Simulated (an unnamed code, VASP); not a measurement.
**Cu: VASP beside the unnamed code**

The input INCAR:

```
SYSTEM = Cu
PREC = Accurate
ENCUT = 820
EDIFF = 1E-6
ISMEAR = 0
SIGMA = 0.15
LREAL = .False.
LASPH = .True.
NELM = 120
ALGO = Normal
ISIF = 2
LWAVE = .False.
LCHARG = .False.
GGA = PS
NBANDS = 16
GGA_COMPAT = .False.
```

File KPOINTS:

```
regular mesh
0
Gamma
  24 24 24
  0 0 0
```

Contents of POSCAR:

```
Cu
1.0
   -1.4427933200      1.4427933200      1.3416794138
    1.4427933200     -1.4427933200      1.3416794138
    1.4427933200      1.4427933200     -1.3416794138
Cu
1
Direct
    0.0000000000      0.0000000000      0.0000000000
```

Input for the unnamed code:

```yaml
crystal:
  lattice:
    - [-1.44279332, 1.44279332, 1.3416794138]
    - [1.44279332, -1.44279332, 1.3416794138]
    - [1.44279332, 1.44279332, -1.3416794138]
  atoms:
    - { symbol: Cu, position: [0.0, 0.0, 0.0] }
basis:
  ecutwfc: 420
kpoints:
  mp_grid: { grid: [24, 24, 24] }
hamiltonian:
  xc: pbesol
scf:
  occupations: { method: gaussian, width: 0.15 }
output:
  forces: true
  stress: true
  eigenvalues: true
```

Change from the starting cell: strain +0.000 along x and y, -0.025 along z, atoms carried along.

Alike in both runs: task single point; functional PBEsol; k mesh 24 × 24 × 24; occupations gaussian, width 0.15 eV; no spin polarisation.

|  | VASP | unnamed code |
| --- | --- | --- |
| version | VASP 6.6.1 | unnamed code |
| potentials or method | VASP PAW PBE potentials, release 64 (Cu_sv_GW) | scalar-relativistic, plane waves, PAW |
| plane-wave cutoff (eV) | 820 | 420 |
| valence electrons in the cell | 19 | 19 |

|  | VASP | unnamed code | unnamed code less VASP |
| --- | --- | --- | --- |
| gap on the k mesh at the Fermi level (eV) | none | none | - |
| pressure (GPa) | 2.2 | 2.9 | +0.75 |
| traceless stress, the component that is largest in VASP (GPa) | 0.29 | 0.29 | +0.002 |

VASP's potentials were made for PBE, not for PBEsol. A gap of «none» marks a metal or a gap that the smearing closes.

Run times:

- unnamed code: 10 s of wall time on 1 thread of an AMD EPYC 7R43 (Zen 3), started by `dft run input.yaml --threads 1 --pin off --max-ram 2560MiB --backend cpu --events-out ev --progress --plain --runs-dir out`.

Each time is that of a single run on a host shared with other jobs, which can slow it. A run may also have computed things that aren't shown. The unnamed code was a development build. These times show the scale of the cost.
